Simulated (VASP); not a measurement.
# HgTe (Amm2) in VASP: a series of runs

HgTe is run at these levels: PBEsol; tasks: single point.

Everything below comes from runs of VASP 6.6.1. Logs are shortened: lines on timing, memory, paths and dates and some standing lists are left out, and cuts for length are marked.

### Step 1. The cell of the first run

The typed cell holds 4 atoms: a = 4.242 Å, b = 4.242 Å, c = 6.009 Å, α = 90.00°, β = 90.00°, γ = 90.01°.

### Step 2. Single point, PBEsol (mode 7 (91.4 1/cm) frozen in, largest displacement +0.175 Å)

Contents of INCAR:

```
ALGO = Normal
EDIFF = 1E-6
ENCUT = 520
GGA = PS
ISIF = 2
ISMEAR = 0
LASPH = True
LCHARG = False
LREAL = False
LWAVE = False
NBANDS = 26
NELM = 100
PREC = Accurate
SIGMA = 0.15
```

Contents of KPOINTS:

```
k-points
0
Gamma
  12 12 8
```

Contents of POSCAR:

```
HgTe
1.0
    2.9995453784     -3.0001352822      0.0000000000
    2.9995453784      3.0001352822      0.0000000000
    0.0000000000      0.0000000000      6.0086701413
Hg Te
2 2
Direct
    0.2683708135      0.7316291865      0.7500000000
    0.7687343437      0.2312656563      0.2500000000
    0.7207013560      0.2792986440      0.7500000000
    0.2209679410      0.7790320590      0.2500000000
```

Potentials or basis: VASP PAW PBE potentials, release 64 (Hg, Te).

The run is started by

```
$ cat potpaw_PBE.64/Hg/POTCAR potpaw_PBE.64/Te/POTCAR > POTCAR
$ mpirun -np 1 vasp_std > vasp.out
```

OUTCAR:

```text
EDIFF = 1E-6
   ENCUT = 520
   GGA = PS
   ISIF = 2
   ISMEAR = 0
   LASPH = True
   LREAL = False
   NELM = 100
   PREC = Accurate

 ion  position               nearest neighbor table
   1  0.268  0.732  0.750-   3 2.71   3 3.01   3 3.01   4 3.02   4 3.02   3 3.29
   2  0.769  0.231  0.250-   4 2.71   4 3.01   4 3.01   3 3.02   3 3.02   4 3.29
   3  0.721  0.279  0.750-   1 2.71   1 3.01   1 3.01   2 3.02   2 3.02   1 3.29
   4  0.221  0.779  0.250-   2 2.71   2 3.01   2 3.01   1 3.02   1 3.02   2 3.29

  LATTYP: Found a base centered orthorhombic cell.
 ALAT       =     5.9990907568
 B/A-ratio  =     1.0001966644
 C/A-ratio  =     1.0015968061

  Lattice vectors:

 A1 = (   2.9995453784,  -3.0001352822,   0.0000000000)
 A2 = (   2.9995453784,   3.0001352822,   0.0000000000)
 A3 = (   0.0000000000,   0.0000000000,   6.0086701413)

Analysis of symmetry for initial positions (statically):
=====================================================================
 Subroutine PRICEL returns:
 Original cell was already a primitive cell.

 Routine SETGRP: Setting up the symmetry group for a
 base centered orthorhombic supercell.

 Subroutine GETGRP returns: Found  4 space group operations
 (whereof  2 operations were pure point group operations)
 out of a pool of  8 trial point group operations.

The static configuration has the point symmetry C_1h.
 The point group associated with its full space group is C_2v.

Analysis of symmetry for dynamics (positions and initial velocities):
=====================================================================
 Subroutine PRICEL returns:
 Original cell was already a primitive cell.

 Routine SETGRP: Setting up the symmetry group for a
 base centered orthorhombic supercell.

 Subroutine GETGRP returns: Found  4 space group operations
 (whereof  2 operations were pure point group operations)
 out of a pool of  8 trial point group operations.

The dynamic configuration has the point symmetry C_1h.
 The point group associated with its full space group is C_2v.

 Subroutine INISYM returns: Found  4 space group operations
 (whereof  2 operations are pure point group operations),
 and found     1 'primitive' translations

----------------------------------------------------------------------------------------

                                     Primitive cell

[... 92 lines left out ...]
   ENCUT  =  520.0 eV  38.22 Ry    6.18 a.u.   7.89  7.89 11.17*2*pi/ulx,y,z
   NELM   =    100;   NELMIN=  2; NELMDL= -5     # of ELM steps
   EDIFF  = 0.1E-05   stopping-criterion for ELM
   LREAL  =      F    real-space projection
   EDIFFG = 0.1E-04   stopping-criterion for IOM
   NSW    =      0    number of steps for IOM
   IBRION =     -1    ionic relax: 0-MD 1-quasi-New 2-CG
   NFREE  =      0    steps in history (QN), initial steepest desc. (CG)
   ISIF   =      2    stress and relaxation
   ISYM   =      2    0-nonsym 1-usesym 2-fastsym
   POTIM  = 0.5000    time-step for ionic-motion
   TEBEG  =    0.0;   TEEND  =   0.0 temperature during run
   PSTRESS=    0.0 pullay stress
   NELECT =      36.0000    total number of electrons
   NUPDOWN=      -1.0000    fix difference up-down
   EMIN   =  10.00;   EMAX   =-10.00  energy-range for DOS
   EFERMI =   0.00;   METHOD = LEGACY
   ISMEAR =     0;   SIGMA  =   0.15  broadening in eV -4-tet -1-fermi 0-gaus
   EFERMI_NEDOS =   21; number of points for ismear=-14 and -15
   IALGO  =     38    algorithm
   IMIX   =      4    mixing-type and parameters
     AMIX     =   0.40;   BMIX     =  1.00
     AMIX_MAG =   1.60;   BMIX_MAG =  1.00
  volume/ion in A,a.u.               =      27.04       182.45
  Fermi-wavevector in a.u.,A,eV,Ry     =   1.134595  2.144073 17.514853  1.287305
  Thomas-Fermi vector in A             =   2.271299
   LORBIT       =      0    0 simple, 1 ext, 2 COOP (PROOUT), +10 PAW based schemes
   GGA     = PS    functional components
   LHFCALC =     F    Hartree Fock is set to
   AEXX    =    0.0000 exact exchange contribution
   IVDW    =     0    specifies the selected vdW correction
   LEPSILON=     F    determine dielectric tensor
   LRPA    =     F    only Hartree local field effects (RPA)
 non-spin polarized calculation
 Gauss-broadening in eV      SIGMA  =   0.15
  energy-cutoff  :      520.00
  volume of cell :      108.14
 maximum number of plane-waves:      2950
   NGX = 15   NGY = 15   NGZ = 23

 number of electron      36.0000003 magnetization

 Free energy of the ion-electron system (eV)
  ---------------------------------------------------
  ext. energy  EPLUGINS =         0.00000000
  ---------------------------------------------------
  free energy    TOTEN  =        -8.18296543 eV

  energy without entropy =       -8.15290158  energy(sigma->0) =       -8.16793351

 E-fermi :   4.7619     XC(G=0): -10.2609

 val. band max:        4.7540961480   @ k =   0.5000   0.0000   0.0000
 cond. band min:       4.7779993474   @ k =   0.5000   0.0000   0.1250
 fundamental gap:      0.0239031994
 Fermi energy:         4.7619146324

 k-point     1 :       0.0000    0.0000    0.0000
  band No.  band energies     occupation
      1      -7.6776      2.00000
      2      -6.5499      2.00000
      3      -2.3116      2.00000
      4      -2.2973      2.00000
      5      -2.1418      2.00000
      6      -2.1328      2.00000
[... 685 lines left out ...]
     25      11.7209      0.00000
     26      12.1336      0.00000

 [... further k-points ...]

------------------------ aborting loop because EDIFF is reached ----------------------------------------

  FORCE on cell =-STRESS in cart. coord.  units (eV):
  Direction    XX          YY          ZZ          XY          YZ          ZX
  --------------------------------------------------------------------------------------
  -------------------------------------------------------------------------------------
  Total        0.0616214      4.2770258      0.0135527      0.0000000      0.0000000      0.0000000
  in kB        0.9129301     63.3647637      0.2007853      0.0000000      0.0000000      0.0000000
  external PRESSURE =      21.4928263 kB  Pullay stress =       0.0000000 kB

 VOLUME and BASIS-vectors are now :
 -----------------------------------------------------------------------------
  energy-cutoff  :      520.00
  volume of cell :      108.14
      direct lattice vectors                 reciprocal lattice vectors
     2.999545378 -3.000135282  0.000000000     0.166691927 -0.166659151  0.000000000
     2.999545378  3.000135282  0.000000000     0.166691927  0.166659151  0.000000000
     0.000000000  0.000000000  6.008670141     0.000000000  0.000000000  0.166426177

 POSITION                                       TOTAL-FORCE (eV/Angst)
 -----------------------------------------------------------------------------------
      2.99955      1.38984      4.50650         0.000000      0.925344      0.000000
      2.99955     -1.61248      1.50217         0.000000      0.927848      0.000000
      2.99955     -1.32427      4.50650         0.000000     -0.926012      0.000000
      2.99955      1.67427      1.50217         0.000000     -0.927180      0.000000
 -----------------------------------------------------------------------------------
    total drift:                                0.000000     -0.000283      0.000000

  FREE ENERGIE OF THE ION-ELECTRON SYSTEM (eV)
  ---------------------------------------------------
  free  energy   TOTEN  =        -8.1829654324 eV

  energy  without entropy=       -8.1529015793  energy(sigma->0) =       -8.16793351
```

Run time: 4.6 min. Hardware: 1 thread of Intel Xeon 6975P-C (Granite Rapids), shared host; peak memory 0.61 GiB.

Results:

```
Free energy            : -8.1830 eV
Pressure               : 2.1 GPa
Largest force          : 0.928 eV/Å
Band gap on the k mesh : zero (band 18 reaches 5.06 eV, above the bottom of band 19 at 2.48 eV)
```

Forces in eV/Å, atoms in the order of the input:
```
Hg   0.000  0.925  0.000
Hg   0.000  0.928  0.000
Te   0.000 -0.926  0.000
Te   0.000 -0.927  0.000
```

Caveat: the cell differs from its parent crystal (mode 7 (91.4 1/cm) frozen in, largest displacement +0.175 Å); the PAW data sets were made with another functional, which shifts forces and pressure a little; spin-orbit coupling is left out, which moves the levels of the heavy elements.

### Step 3. Single point, PBEsol (mode 7 (91.4 1/cm) frozen in, largest displacement +0.125 Å)

Contents of INCAR:

```
SYSTEM = HgTe
PREC = Accurate
ENCUT = 520
EDIFF = 1E-6
ISMEAR = 0
SIGMA = 0.15
LREAL = .False.
LASPH = .True.
NELM = 60
ALGO = Normal
ISIF = 2
LWAVE = .False.
LCHARG = .False.
GGA = PS
NBANDS = 26
```

Contents of KPOINTS:

```
Automatic mesh
0
Gamma
  12 12 8
  0 0 0
```

Contents of POSCAR:

```
HgTe
1.0
    2.9995453784     -3.0001352822      0.0000000000
    2.9995453784      3.0001352822      0.0000000000
    0.0000000000      0.0000000000      6.0086701413
Hg Te
2 2
Direct
    0.2630700768      0.7369299232      0.7500000000
    0.7634336070      0.2365663930      0.2500000000
    0.7290343136      0.2709656864      0.7500000000
    0.2293008986      0.7706991014      0.2500000000
```

Potentials or basis: VASP PAW PBE potentials, release 64 (Hg, Te).

The run is started by

```
$ cat potpaw_PBE.64/Hg/POTCAR potpaw_PBE.64/Te/POTCAR > POTCAR
$ mpirun -np 1 vasp_std > vasp.out
```

OUTCAR:

```text
SYSTEM = HgTe
   PREC = Accurate
   ENCUT = 520
   EDIFF = 1E-6
   ISMEAR = 0
   LREAL = .False.
   LASPH = .True.
   NELM = 60
   ISIF = 2
   GGA = PS

 ion  position               nearest neighbor table
   1  0.263  0.737  0.750-   3 2.80   3 3.01   3 3.01   4 3.01   4 3.01   3 3.20
   2  0.763  0.237  0.250-   4 2.80   4 3.01   4 3.01   3 3.01   3 3.01   4 3.20
   3  0.729  0.271  0.750-   1 2.80   1 3.01   1 3.01   2 3.01   2 3.01   1 3.20
   4  0.229  0.771  0.250-   2 2.80   2 3.01   2 3.01   1 3.01   1 3.01   2 3.20

  LATTYP: Found a base centered orthorhombic cell.
 ALAT       =     5.9990907568
 B/A-ratio  =     1.0001966644
 C/A-ratio  =     1.0015968061

  Lattice vectors:

 A1 = (   2.9995453784,  -3.0001352822,   0.0000000000)
 A2 = (   2.9995453784,   3.0001352822,   0.0000000000)
 A3 = (   0.0000000000,   0.0000000000,   6.0086701413)

Analysis of symmetry for initial positions (statically):
=====================================================================
 Subroutine PRICEL returns:
 Original cell was already a primitive cell.

 Routine SETGRP: Setting up the symmetry group for a
 base centered orthorhombic supercell.

 Subroutine GETGRP returns: Found  4 space group operations
 (whereof  2 operations were pure point group operations)
 out of a pool of  8 trial point group operations.

The static configuration has the point symmetry C_1h.
 The point group associated with its full space group is C_2v.

Analysis of symmetry for dynamics (positions and initial velocities):
=====================================================================
 Subroutine PRICEL returns:
 Original cell was already a primitive cell.

 Routine SETGRP: Setting up the symmetry group for a
 base centered orthorhombic supercell.

 Subroutine GETGRP returns: Found  4 space group operations
 (whereof  2 operations were pure point group operations)
 out of a pool of  8 trial point group operations.

The dynamic configuration has the point symmetry C_1h.
 The point group associated with its full space group is C_2v.
[... 122 lines left out ...]
     AMIX     =   0.40;   BMIX     =  1.00
     AMIX_MAG =   1.60;   BMIX_MAG =  1.00
  volume/ion in A,a.u.               =      27.04       182.45
  Fermi-wavevector in a.u.,A,eV,Ry     =   1.134595  2.144073 17.514853  1.287305
  Thomas-Fermi vector in A             =   2.271299
   LORBIT       =      0    0 simple, 1 ext, 2 COOP (PROOUT), +10 PAW based schemes
   GGA     = PS    functional components
   LHFCALC =     F    Hartree Fock is set to
   AEXX    =    0.0000 exact exchange contribution
   IVDW    =     0    specifies the selected vdW correction
   LEPSILON=     F    determine dielectric tensor
   LRPA    =     F    only Hartree local field effects (RPA)
 non-spin polarized calculation
 Gauss-broadening in eV      SIGMA  =   0.15
  energy-cutoff  :      520.00
  volume of cell :      108.14
 maximum number of plane-waves:      2950
   NGX = 15   NGY = 15   NGZ = 23

 number of electron      36.0000003 magnetization

 Free energy of the ion-electron system (eV)
  ---------------------------------------------------
  ext. energy  EPLUGINS =         0.00000000
  ---------------------------------------------------
  free energy    TOTEN  =        -8.30510404 eV

  energy without entropy =       -8.27627764  energy(sigma->0) =       -8.29069084

 E-fermi :   4.7650     XC(G=0): -10.2673

 val. band max:        4.7610023662   @ k =  -0.4167   0.4167   0.2500
 cond. band min:       4.7672895501   @ k =   0.5000   0.3333   0.2500
 fundamental gap:      0.0062871839
 Fermi energy:         4.7650067824

 k-point     1 :       0.0000    0.0000    0.0000
  band No.  band energies     occupation
      1      -7.6502      2.00000
      2      -6.5115      2.00000
      3      -2.2456      2.00000
      4      -2.1907      2.00000
      5      -2.0832      2.00000
      6      -2.0740      2.00000
[... 685 lines left out ...]
     25      11.6549      0.00000
     26      12.1556      0.00000

 [... further k-points ...]

------------------------ aborting loop because EDIFF is reached ----------------------------------------

  FORCE on cell =-STRESS in cart. coord.  units (eV):
  Direction    XX          YY          ZZ          XY          YZ          ZX
  --------------------------------------------------------------------------------------
  -------------------------------------------------------------------------------------
  Total        0.1293949      2.2158339      0.0707979      0.0000000      0.0000000      0.0000000
  in kB        1.9170037     32.8279038      1.0488814      0.0000000      0.0000000      0.0000000
  external PRESSURE =      11.9312630 kB  Pullay stress =       0.0000000 kB

 VOLUME and BASIS-vectors are now :
 -----------------------------------------------------------------------------
  energy-cutoff  :      520.00
  volume of cell :      108.14
      direct lattice vectors                 reciprocal lattice vectors
     2.999545378 -3.000135282  0.000000000     0.166691927 -0.166659151  0.000000000
     2.999545378  3.000135282  0.000000000     0.166691927  0.166659151  0.000000000
     0.000000000  0.000000000  6.008670141     0.000000000  0.000000000  0.166426177

 POSITION                                       TOTAL-FORCE (eV/Angst)
 -----------------------------------------------------------------------------------
      2.99955      1.42164      4.50650         0.000000      0.582748      0.000000
      2.99955     -1.58067      1.50217         0.000000      0.584568      0.000000
      2.99955     -1.37427      4.50650         0.000000     -0.583483      0.000000
      2.99955      1.62427      1.50217         0.000000     -0.583833      0.000000
 -----------------------------------------------------------------------------------
    total drift:                               -0.000000     -0.000519      0.000000

  FREE ENERGIE OF THE ION-ELECTRON SYSTEM (eV)
  ---------------------------------------------------
  free  energy   TOTEN  =        -8.3051040396 eV

  energy  without entropy=       -8.2762776398  energy(sigma->0) =       -8.29069084
```

stdout:

```text
POSCAR found type information on POSCAR HgTe
 POSCAR found :  2 types and       4 ions
 scaLAPACK will be used
 -----------------------------------------------------------------------------
|                                                                             |
|                                                                             |
|     You enforced a specific xc type in the INCAR file but a different       |
|     I HOPE YOU KNOW WHAT YOU ARE DOING!                                     |
|                                                                             |
 -----------------------------------------------------------------------------

 LDA part: xc-table for (Slater+PW92), standard interpolation
 POSCAR, INCAR and KPOINTS ok, starting setup
 FFT: planning ... GRIDC
 FFT: planning ... GRID_SOFT
 FFT: planning ... GRID
 WAVECAR not read
 entering main loop
```

Run time: 5.3 min. Hardware: 1 thread of Intel Xeon 6975P-C (Granite Rapids), shared host; peak memory 0.61 GiB.

What came out:

| Property | Result |
| --- | --- |
| Free energy | -8.3051 eV |
| Pressure | 1.2 GPa |
| Largest force | 0.585 eV/Å |
| Band gap on the k mesh | zero (band 18 reaches 5.08 eV, above the bottom of band 19 at 2.40 eV) |

Forces on the atoms (eV/Å):
```
Hg   0.000  0.583  0.000
Hg   0.000  0.585  0.000
Te   0.000 -0.583  0.000
Te   0.000 -0.584  0.000
```

Stress tensor (GPa, compression positive):
```
0.19 0.00 0.00
0.00 3.28 0.00
0.00 0.00 0.10
```

Levels at points of the mesh, in eV from the Fermi level:
```csv
k point,band 14,band 15,band 16,band 17,band 18,band 19,band 20,band 21,band 22,band 23
"(0.00, 0.00, 0.00)",-3.02,-2.37,-2.18,-0.89,-0.69,-0.68,-0.56,4.60,7.16,7.17
"(0.50, 0.00, 0.00)",-4.85,-2.55,-2.54,0.04,0.04,2.19,2.19,4.47,4.47,4.85
"(0.50, 0.50, 0.00)",-4.60,-3.04,-2.60,-2.46,-2.45,-2.36,-2.19,4.59,4.71,9.41
"(0.00, 0.00, 0.50)",-3.35,-1.57,-1.57,-1.50,-1.50,0.92,0.92,5.31,5.31,5.76
"(0.50, 0.00, 0.50)",-5.71,0.23,0.23,0.31,0.31,2.54,2.54,3.90,3.90,3.92
"(0.50, 0.50, 0.50)",-4.72,-3.53,-3.53,-3.35,-3.35,1.94,1.94,4.70,4.70,6.76
```

Caveat: the cell differs from its parent crystal (mode 7 (91.4 1/cm) frozen in, largest displacement +0.125 Å); the PAW data sets were made with another functional, which shifts forces and pressure a little; spin-orbit coupling is left out, which moves the levels of the heavy elements.
